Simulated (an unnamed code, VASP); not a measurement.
## One calculation of In4Fe, two programs

File INCAR:

```
PREC = Accurate
ENCUT = 520
EDIFF = 1E-7
ISMEAR = 0
SIGMA = 0.1
LREAL = F
LASPH = T
NELM = 150
ALGO = Normal
ISIF = 2
LWAVE = F
LCHARG = F
ISPIN = 2
MAGMOM = 0 0 0 0 2.16
LORBIT = 11
LMAXMIX = 4
GGA = PE
NBANDS = 42
```

Contents of KPOINTS:

```
Automatic mesh
0
Gamma
  8 8 8
```

The input POSCAR:

```
In4Fe
1.0
   -3.1052524564      3.1052524564      3.1052524564
    3.1052524564     -3.1052524564      3.1052524564
    3.1052524564      3.1052524564     -3.1052524564
In Fe
4 1
Direct
    0.0000000000      0.0000000000      0.5000000000
    0.0000000000      0.5000000000      0.0000000000
    0.5000000000      0.0000000000      0.0000000000
    0.5000000000      0.5000000000      0.5000000000
    0.0000000000      0.0000000000      0.0000000000
```

Input for the unnamed code:

```yaml
crystal:
  lattice:
    - [-3.1052524564, 3.1052524564, 3.1052524564]
    - [3.1052524564, -3.1052524564, 3.1052524564]
    - [3.1052524564, 3.1052524564, -3.1052524564]
  atoms:
    - { symbol: In, position: [0.0, 0.0, 0.5] }
    - { symbol: In, position: [0.0, 0.5, 0.0] }
    - { symbol: In, position: [0.5, 0.0, 0.0] }
    - { symbol: In, position: [0.5, 0.5, 0.5] }
    - { symbol: Fe, position: [0.0, 0.0, 0.0], spin: 2.16 }
basis:
  ecutwfc: 420
kpoints:
  mp_grid: { grid: [8, 8, 8] }
  band_path:
    path:
      - [[0.0, 0.0, 0.0], [0.5, -0.5, 0.5], [0.0, 0.0, 0.5], [0.0, 0.0, 0.0], [0.25, 0.25, 0.25], [0.5, -0.5, 0.5]]
      - [[0.25, 0.25, 0.25], [0.0, 0.0, 0.5]]
    npoints: 14
hamiltonian:
  xc: pbe
scf:
  occupations: { method: gaussian, width: 0.1 }
  n_extra_bands: 12
output:
  forces: true
  stress: true
  eigenvalues: true
  populations: true
  dos: { projected: true, de: 0.02, nscf_kmesh: { grid: [10, 10, 10] } }
  bader: true
  write_density: true
  write_potential: true
  elf: true
  volumetric_format: npy
magnetization:
  spin_polarized: true
checkpoint:
  read: start.run
  write: ck
  compress: false
  write_wavefunctions: false
  write_every: 100000
```

Alike in both runs: task single point; functional PBE; k mesh 8 × 8 × 8; occupations gaussian, width 0.1 eV; collinear spin.

```csv
,VASP,unnamed code
version,VASP 6.6.1,unnamed code
potentials or method,"VASP PAW PBE potentials, release 64 (In_d, Fe)","scalar-relativistic, plane waves, PAW"
plane-wave cutoff (eV),520,420
valence electrons in the cell,60,68
```

VASP gave:

| Property | Result |
| --- | --- |
| gap on the k mesh at the Fermi level (eV) | none |
| pressure (GPa) | 0.0 |
| net moment per atom (μB) | 0.37 |
| size of the moment on the site where the two differ most (μB) | 1.94 |

Problem. Which values does the unnamed code return?

Solution. gap on the k mesh at the Fermi level (eV): none; pressure (GPa): 0.0; net moment per atom (μB): 0.37; size of the moment on the site where the two differ most (μB): 1.96.

Site moments also hang on the region over which each program counts them. A gap of «none» marks a metal or a gap that the smearing closes. VASP's potentials hold 60 valence electrons a cell and the unnamed code's 68, so a difference there can come from the potentials and not from the codes. The unnamed code's warnings: stability check not made.

How long it took:

|  | unnamed code | VASP |
| --- | --- | --- |
| wall time | 200 s | not given |
| run on | 1 thread | 1 core |
| processor | AMD EPYC (Zen 3) | virtual AMD Turin |
| launch command | `dft run input.yaml --threads 1 --pin off --max-ram 2560MiB --backend cpu --events-out ev --progress --plain --runs-dir out` | `mpirun -np 1 vasp_std > vasp.out` |

Each time is that of a single run on a host shared with other jobs, which can slow it. A time includes anything else that the run computed. The unnamed code was a development build.
